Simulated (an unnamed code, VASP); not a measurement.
**One calculation of Cu, two programs**

```xyz
2
Lattice="2.5974 0.0000 0.0000 -1.2987 2.2495 0.0000 0.0000 0.0000 3.9069" Properties=species:S:1:pos:R:3 pbc="T T T"
Cu    0.0000    1.4996    0.9767
Cu    1.2987    0.7498    2.9302
```

Change from the starting cell: strain +0.025 along x and y, -0.050 along z, atoms carried along.

Alike in both runs: task single point; functional PBE; k mesh 24 × 24 × 12; occupations gaussian, width 0.15 eV; no spin polarisation.

|  | VASP | unnamed code |
| --- | --- | --- |
| version | VASP 6.6.1 | unnamed code |
| potentials or method | VASP PAW PBE potentials, release 64 (Cu_sv_GW) | scalar-relativistic, plane waves, PAW |
| plane-wave cutoff (eV) | 820 | 420 |
| valence electrons in the cell | 38 | 38 |

The unnamed code gave:

```
gap on the k mesh at the Fermi level (eV)                     : none
pressure (GPa)                                                : 8.8
traceless stress, the component that is largest in VASP (GPa) : 10.53
```

Problem. What did VASP give for the same quantities?

Solution. gap on the k mesh at the Fermi level (eV): none; pressure (GPa): 6.9; traceless stress, the component that is largest in VASP (GPa): 10.56.

A gap of «none» marks a metal or a gap that the smearing closes. The functional is the same, so the differences come from potentials, cutoffs and numerics.

Cost of the runs:

- unnamed code: 8.8 s of wall time on 1 thread of an Intel Xeon 6975P-C (Granite Rapids), started by `dft run input.yaml --threads 1 --pin off --max-ram 2560MiB --backend cpu --events-out ev --progress --plain --runs-dir out`.

Each run was timed once on a shared host, so it is rough. A run may also have computed things that aren't shown. The unnamed code was a development build. These times show the scale of the cost.
